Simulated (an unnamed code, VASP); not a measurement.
One calculation of Ni, two programs

```
CELL_PARAMETERS angstrom
0.00000 1.71044 1.71044
1.71044 0.00000 1.71044
1.71044 1.71044 0.00000
ATOMIC_POSITIONS crystal
Ni 0.00000 0.00000 0.00000
```

Alike in both runs: task single point; functional LDA; k mesh 16 × 16 × 16; occupations fermi-dirac, width 0.01 eV; no spin polarisation.

|  | VASP | unnamed code |
| --- | --- | --- |
| version | VASP 6.6.1 | unnamed code |
| potentials or method | VASP PAW LDA potentials, release 64 (Ni), cutoff 600 eV | plane waves (420 eV) with PAW, scalar-relativistic |
| valence electrons in the cell | 10 | 18 |

VASP gave:

```
pressure (GPa) : -0.8
```

**Question.** What did the unnamed code give for the same quantities?

**Answer.** Pressure (GPa): -0.7.

LDA's correlation is that of Perdew and Zunger in VASP and of Perdew and Wang (1992) in the unnamed code. VASP's potentials hold 10 valence electrons a cell and the unnamed code's 18, so a difference there can come from the potentials and not from the codes.

How long it took:

- unnamed code: 1.2 s of wall time on 2 threads of an Arm Neoverse V1, started by `dft run input.yaml --threads 2 --pin off --max-ram 5120MiB --backend cpu --events-out ev --progress --plain --runs-dir out`.

Each time is that of a single run on a host shared with other jobs, which can slow it. A time includes anything else that the run computed. The unnamed code was a development build. These times show the scale of the cost.
